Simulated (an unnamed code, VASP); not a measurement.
# Two plane-wave programs on LiBr

File INCAR:

```
  PREC = Accurate
  ENCUT = 750
  EDIFF = 1E-6
  ISMEAR = 0
  SIGMA = 0.05
  LREAL = False
  LASPH = True
  NELM = 120
  ALGO = Normal
  ISIF = 2
  LWAVE = False
  LCHARG = True
  GGA = PS
  LELF = True
  LVHAR = True
  NBANDS = 12
  GGA_COMPAT = False
```

The input KPOINTS:

```
Automatic mesh
0
Gamma
  8 8 8
```

The input POSCAR:

```
LiBr
1.0
    0.0000000000      2.6695714874      2.6695714874
    2.6695714874      0.0000000000      2.6695714874
    2.6695714874      2.6695714874      0.0000000000
Li Br
1 1
Direct
    0.0000000000      0.0000000000      0.0000000000
    0.5000000000      0.5000000000      0.5000000000
```

Input for the unnamed code:

```yaml
crystal:
  lattice:
    - [0.0, 2.6695714874, 2.6695714874]
    - [2.6695714874, 0.0, 2.6695714874]
    - [2.6695714874, 2.6695714874, 0.0]
  atoms:
    - { symbol: Li, position: [0.0, 0.0, 0.0] }
    - { symbol: Br, position: [0.5, 0.5, 0.5] }
basis:
  ecutwfc: 520.0
kpoints:
  mp_grid: { grid: [8, 8, 8] }
hamiltonian:
  xc: pbesol
  pseudopotentials: { kind: paw }
scf:
  occupations: { method: gaussian, width: 0.05 }
output:
  forces: true
  stress: true
  eigenvalues: true
```

Alike in both runs: task single point; functional PBEsol; k mesh 8 × 8 × 8; occupations gaussian, width 0.05 eV; no spin polarisation.

|  | VASP | unnamed code |
| --- | --- | --- |
| version | VASP 6.6.1 | unnamed code |
| potentials or method | VASP PAW PBE potentials, release 64 (Li_sv, Br), cutoff 750 eV | scalar-relativistic, plane waves, PAW |
| valence electrons in the cell | 10 | 10 |

```csv
,VASP,unnamed code,unnamed code less VASP
gap on the k mesh at the Fermi level (eV),5.18,5.18,-0.001
least direct gap on the mesh (eV),5.18,5.18,-0.001
pressure (GPa),1.2,1.3,+0.02
```

VASP's potentials were made for PBE, not for PBEsol. The functional is the same, so the differences come from potentials, cutoffs and numerics.

Time and hardware:

- unnamed code: 1.9 s of wall time on 1 thread of an Arm Neoverse N1, started by `dft run input.yaml --threads 1 --pin off --max-ram 2048MiB --backend cpu --events-out ev --progress --plain --runs-dir out`.

Each time is that of a single run on a host shared with other jobs, which can slow it. A time includes anything else that the run computed. The unnamed code was a development build.
